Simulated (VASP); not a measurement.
Here is a VASP 6.6.1 calculation.

File INCAR:

```
PREC     = Accurate       # precision mode
ENCUT    = 500            # plane-wave cutoff, eV
EDIFF    = 1E-6           # SCF threshold, eV
ISMEAR   = -1             # smearing method
SIGMA    = 0.06122561905347299 # smearing width, eV
LREAL    = False          # projectors in reciprocal space
LASPH    = True           # aspherical terms in the spheres
NELM     = 120            # most SCF steps
ALGO     = Normal         # electronic algorithm
ISIF     = 2              # what is computed and relaxed
LWAVE    = False          # write WAVECAR
LCHARG   = False          # write CHGCAR
GGA      = PE             # functional
NBANDS   = 12             # bands
GGA_COMPAT= False
```

File KPOINTS:

```
regular mesh
0
Gamma
  46 46 46
```

Contents of POSCAR:

```
Cr
1.0
    2.3076149368      0.0000000000      0.0000000000
    0.0000000000      2.3076149368      0.0000000000
    0.0000000000      0.0000000000      2.3076149368
Cr
1
Direct
    0.0000000000      0.0000000000      0.0000000000
```

Potentials or basis: VASP PAW PBE potentials, release 64 (Cr_pv).

Command:

```console
$ cat potpaw_PBE.64/Cr_pv/POTCAR > POTCAR
$ mpirun -np 1 vasp_std > vasp.out
```

Question: Estimate the band gap on the k mesh.

Answer: Zero (bands 6 and 7 overlap by 1.96 eV).

Question: Predict the pressure.

Answer: 8.3 GPa.

Caveat: the cell stands under pressure; the run has no spin polarisation. Spin polarisation is off, so any magnetic state and its effect on volume and gap are missing.

The PBE single point behind this took 6.6 min on one MPI rank of AMD EPYC 7R13. The host was shared with other jobs, which can slow a run.
